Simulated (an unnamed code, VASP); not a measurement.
# CO2: VASP beside the unnamed code

INCAR

```
SYSTEM = CO2
PREC     = Accurate       ! precision mode
ENCUT    = 520            ! plane-wave cutoff, eV
EDIFF    = 1E-6           ! SCF threshold, eV
ISMEAR   = 0              ! smearing method
SIGMA    = 0.01           ! smearing width, eV
LREAL    = .FALSE.        ! projectors in reciprocal space
LASPH    = .TRUE.         ! aspherical terms in the spheres
NELM     = 60             ! most SCF steps
ALGO     = Normal         ! electronic algorithm
ISIF     = 2              ! what is computed and relaxed
LWAVE    = .FALSE.        ! write WAVECAR
LCHARG   = .TRUE.         ! write CHGCAR
GGA      = PE             ! functional
LELF     = .TRUE.         ! ELF
LVHAR    = .TRUE.       
NBANDS   = 25             ! bands
```

Contents of KPOINTS:

```
Automatic mesh
0
G
  8 8 8
  0 0 0
```

File POSCAR:

```
CO2
1.0
   -2.0209638620      2.0209638620      3.0508233086
    2.0209638620     -2.0209638620      3.0508233086
    2.0209638620      2.0209638620     -3.0508233086
C O
2 4
Direct
    0.0000000000      0.0000000000      0.0000000000
    0.7500000000      0.2500000000      0.5000000000
    0.3750000000      0.2893442463      0.4143442463
    0.7106557537      0.1250000000      0.0856557537
    0.8750000000      0.9606557537      0.5856557537
    0.0393442463      0.6250000000      0.9143442463
```

Input for the unnamed code:

```yaml
crystal:
  lattice:
    - [-2.020963862, 2.020963862, 3.0508233086]
    - [2.020963862, -2.020963862, 3.0508233086]
    - [2.020963862, 2.020963862, -3.0508233086]
  atoms:
    - { symbol: C, position: [0.0, 0.0, 0.0] }
    - { symbol: C, position: [0.75, 0.25, 0.5] }
    - { symbol: O, position: [0.375, 0.2893442463, 0.4143442463] }
    - { symbol: O, position: [0.7106557537, 0.125, 0.0856557537] }
    - { symbol: O, position: [0.875, 0.9606557537, 0.5856557537] }
    - { symbol: O, position: [0.0393442463, 0.625, 0.9143442463] }
kpoints:
  mp_grid: { grid: [8, 8, 8] }
hamiltonian:
  xc: pbe
scf:
  occupations: { method: fixed }
  n_extra_bands: 5
output:
  forces: true
  stress: true
  eigenvalues: true
```

Alike in both runs: task single point; functional PBE; k mesh 8 × 8 × 8; no spin polarisation.

|  | VASP | unnamed code |
| --- | --- | --- |
| version | VASP 6.6.1 | unnamed code |
| potentials or method | VASP PAW PBE potentials, release 64 (C, O) | plane waves, PAW |
| plane-wave cutoff (eV) | 520 | 420 |
| occupations | gaussian, width 0.01 eV | fixed |
| valence electrons in the cell | 32 | 32 |

The unnamed code gave:

- gap on the k mesh at the Fermi level (eV): 7.40
- pressure (GPa): -13.3
- traceless stress, the component that is largest in VASP (GPa): 0.65
- rms of the force components (eV/Å): 0.342

Estimate VASP's values.

gap on the k mesh at the Fermi level (eV): 7.35; pressure (GPa): -12.1; traceless stress, the component that is largest in VASP (GPa): 0.49; rms of the force components (eV/Å): 0.307.

Atom by atom the forces differ by 0.035 eV/Å (rms over components).

Time and hardware:

- unnamed code: 1.2 s of wall time on 2 threads of an Intel Xeon 6975P-C (Granite Rapids), started by `dft run input.yaml --threads 2 --pin off --max-ram 3686MiB --backend cpu --events-out ev --progress --plain --runs-dir out`.

Each run was timed once on a shared host, so it is rough. A run may also have computed things that aren't shown. The unnamed code was a development build. These times show the scale of the cost.
